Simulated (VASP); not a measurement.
Here is a VASP 6.6.1 calculation.

INCAR

```
SYSTEM = Y4F3
ALGO = Normal
EDIFF = 1E-6
ENCUT = 600
GGA = PE
GGA_COMPAT = .False.
ISIF = 2
ISMEAR = 0
LASPH = .True.
LCHARG = .False.
LREAL = .False.
LWAVE = .False.
NBANDS = 42
NELM = 120
PREC = Accurate
SIGMA = 0.2
```

KPOINTS

```
k-points
0
Gamma
  3 3 3
  0 0 0
```

Contents of POSCAR:

```
Y4F3
1.0
    5.1132528530      0.0000000000      0.0000000000
    0.0000000000      5.1132528530      0.0000000000
    0.0000000000      0.0000000000      5.1132528530
Y F
4 3
Direct
    0.0000000000      0.0000000000      0.0000000000
    0.5000000000      0.0000000000      0.5000000000
    0.5000000000      0.5000000000      0.0000000000
    0.0000000000      0.5000000000      0.5000000000
    0.5000000000      0.0000000000      0.0000000000
    0.0000000000      0.5000000000      0.0000000000
    0.0000000000      0.0000000000      0.5000000000
```

Potentials or basis: VASP PAW PBE potentials, release 64 (Y_sv, F).

Run with:

```console
$ cat potpaw_PBE.64/Y_sv/POTCAR potpaw_PBE.64/F/POTCAR > POTCAR
$ mpirun -np 1 vasp_std > vasp.out
```

(1) Predict the pressure.

(2) Estimate the band gap on the k mesh.

## Answers

(1) 0.1 GPa.

(2) zero (an odd number of electrons rules out a gap without spin polarisation).

Caveat: the k points lie up to 0.41 Å⁻¹ apart, too coarse for converged energies and pressures of a metal; the cell differs from its parent crystal (atoms taken out); an odd number of electrons without spin polarisation forces a metal; a magnetic or distorted state may lie lower.

Run time: the PBE single point behind this (7 atoms in its input) took 58 s on one MPI rank of Intel Xeon 8481C. The host was shared, so the time is rough.
